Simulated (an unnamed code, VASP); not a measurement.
# CuRu2 in VASP and in the unnamed code

The input INCAR:

```
SYSTEM = CuRu2
PREC     = Accurate       ! precision mode
ENCUT    = 600            ! plane-wave cutoff, eV
EDIFF    = 1E-7           ! SCF threshold, eV
ISMEAR   = 0              ! smearing method
SIGMA    = 0.1            ! smearing width, eV
LREAL    = .False.        ! projectors in reciprocal space
LASPH    = .True.         ! aspherical terms in the spheres
NELM     = 100            ! most SCF steps
ALGO     = Fast           ! electronic algorithm
ISIF     = 3              ! what is computed and relaxed
LWAVE    = .False.        ! write WAVECAR
LCHARG   = .False.        ! write CHGCAR
GGA      = PE             ! functional
IBRION   = 2              ! ionic algorithm
NSW      = 100            ! ionic steps
EDIFFG   = -0.01          ! ionic threshold
```

File KPOINTS:

```
Automatic mesh
0
Gamma
  10 10 10
  0 0 0
```

File POSCAR:

```
CuRu2
1.0
    0.0000000000      3.5451466228      3.5451466228
    3.5451466228      0.0000000000      3.5451466228
    3.5451466228      3.5451466228      0.0000000000
Cu Ru
2 4
Direct
    0.0000000000      0.0000000000      0.0000000000
    0.2500000000      0.2500000000      0.2500000000
    0.6250000000      0.6250000000      0.6250000000
    0.1250000000      0.6250000000      0.6250000000
    0.6250000000      0.1250000000      0.6250000000
    0.6250000000      0.6250000000      0.1250000000
```

Input for the unnamed code:

```yaml
crystal:
  lattice:
    - [0.0, 3.5451466228, 3.5451466228]
    - [3.5451466228, 0.0, 3.5451466228]
    - [3.5451466228, 3.5451466228, 0.0]
  atoms:
    - { symbol: Cu, position: [0.0, 0.0, 0.0] }
    - { symbol: Cu, position: [0.25, 0.25, 0.25] }
    - { symbol: Ru, position: [0.625, 0.625, 0.625] }
    - { symbol: Ru, position: [0.125, 0.625, 0.625] }
    - { symbol: Ru, position: [0.625, 0.125, 0.625] }
    - { symbol: Ru, position: [0.625, 0.625, 0.125] }
basis:
  ecutwfc: 420
kpoints:
  mp_grid: { grid: [10, 10, 10] }
hamiltonian:
  xc: pbe
scf:
  occupations: { method: gaussian, width: 0.1 }
output:
  forces: true
  stress: true
  eigenvalues: true
relax:
  adjacent_minimum: "off"
  f_tol: 0.01
  max_steps: 80
  cell: { stress_tol: 0.05 }
```

Change from the starting cell: species swapped into the CeAl2 type (Fd-3m, No. 227).

Alike in both runs: task relaxation of cell and atoms; functional PBE; k mesh 10 × 10 × 10; occupations gaussian, width 0.1 eV; no spin polarisation.

|  | VASP | unnamed code |
| --- | --- | --- |
| version | VASP 6.6.1 | unnamed code |
| potentials or method | VASP PAW PBE potentials, release 64 (Cu, Ru_pv) | scalar-relativistic, plane waves, PAW |
| plane-wave cutoff (eV) | 600 | 420 |
| valence electrons in the cell | 78 | 102 |

```csv
,VASP,unnamed code,unnamed code less VASP
"gap on the k mesh at the Fermi level, each at its own relaxed structure (eV)",none,none,-
relaxed volume (Å³/atom),14.92,14.91,-0.010
relaxed length of the cell vector where the two differ most in proportion (Å),5.021,5.020,-0.0011
```

A gap of «none» marks a metal or a gap that the smearing closes. VASP's potentials hold 78 valence electrons a cell and the unnamed code's 102, so a difference there can come from the potentials and not from the codes.

Cost of the runs:

|  | VASP | unnamed code |
| --- | --- | --- |
| wall time | not given | 48 s |
| run on | 1 core | 1 thread |
| processor | Intel Xeon 6975P-C (Granite Rapids) | Arm Neoverse V2 |
| launch command | `mpirun -np 1 vasp_std > vasp.out` | `dft run input.yaml --threads 1 --pin off --max-ram 2560MiB --backend cpu --events-out ev --progress --plain --runs-dir out` |

Each time is that of a single run on a shared host, so it is rough. The unnamed code's time covers its whole relaxation, of 4 steps. The unnamed code was a development build.
